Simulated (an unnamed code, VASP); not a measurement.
One calculation of SbAs, two programs

INCAR

```
PREC = Accurate ; ENCUT = 400
EDIFF = 1E-6 ; ISMEAR = 0
SIGMA = 0.02 ; LREAL = F
LASPH = T ; NELM = 120
ALGO = Normal ; ISIF = 2
LWAVE = F ; LCHARG = F
LDIPOL = T ; IDIPOL = 3
DIPOL = 0.5 0.5 0.500 ; GGA = PE
IVDW = 12 ; NBANDS = 12
GGA_COMPAT = F ; NELMDL = -8
```

Contents of KPOINTS:

```
Automatic mesh
0
Gamma
  9 9 1
```

POSCAR

```
SbAs
1.0
    3.8920000000      0.0000000000      0.0000000000
   -1.9460000000      3.3705708715      0.0000000000
    0.0000000000      0.0000000000     28.0000000000
As Sb
1 1
Direct
    0.3333333333      0.6666666667      0.5058214286
    0.6666666667      0.3333333333      0.4941785714
```

Input for the unnamed code:

```yaml
crystal:
  lattice:
    - [3.892, 0.0, 0.0]
    - [-1.946, 3.3705708715, 0.0]
    - [0.0, 0.0, 28.0]
  atoms:
    - { symbol: As, position: [0.3333333333, 0.6666666667, 0.5058214286] }
    - { symbol: Sb, position: [0.6666666667, 0.3333333333, 0.4941785714] }
  periodic: [true, true, false]
basis:
  ecutwfc: 420
kpoints:
  mp_grid: { grid: [9, 9, 1] }
hamiltonian:
  xc: pbe
  dispersion: d3bj
scf:
  occupations: { method: gaussian, width: 0.02 }
output:
  forces: true
  stress: true
  eigenvalues: true
```

Alike in both runs: task single point; functional PBE; dispersion D3(BJ); k mesh 9 × 9 × 1; occupations gaussian, width 0.02 eV; no spin polarisation.

|  | VASP | unnamed code |
| --- | --- | --- |
| version | VASP 6.6.1 | unnamed code |
| potentials or method | VASP PAW PBE potentials, release 64 (As, Sb), cutoff 400 eV | scalar-relativistic, plane waves, PAW |
| valence electrons in the cell | 10 | 30 |

```csv
,VASP,unnamed code,unnamed code less VASP
gap on the k mesh at the Fermi level (eV),none,none,-
rms of the force components (eV/Å),1.690,1.679,-0.0114
```

Atom by atom the forces differ by 0.011 eV/Å (rms over components). A gap of «none» marks a metal or a gap that the smearing closes. VASP's potentials hold 10 valence electrons a cell and the unnamed code's 30, so a difference there can come from the potentials and not from the codes.

Neither program's run includes spin-orbit coupling.

Run times:

|  | unnamed code | VASP |
| --- | --- | --- |
| wall time | 12 s | not given |
| run on | 1 thread | 1 core |
| processor | Intel Xeon Platinum 8375C (Ice Lake) | Intel Xeon 6975P-C (Granite Rapids) |
| launch command | `dft run input.yaml --threads 1 --pin off --max-ram 3072MiB --backend cpu --events-out ev --progress --plain --runs-dir out` | `mpirun -np 1 vasp_std > vasp.out` |

Each time is that of a single run on a host shared with other jobs, which can slow it. A time includes anything else that the run computed. The unnamed code was a development build. These times show the scale of the cost.
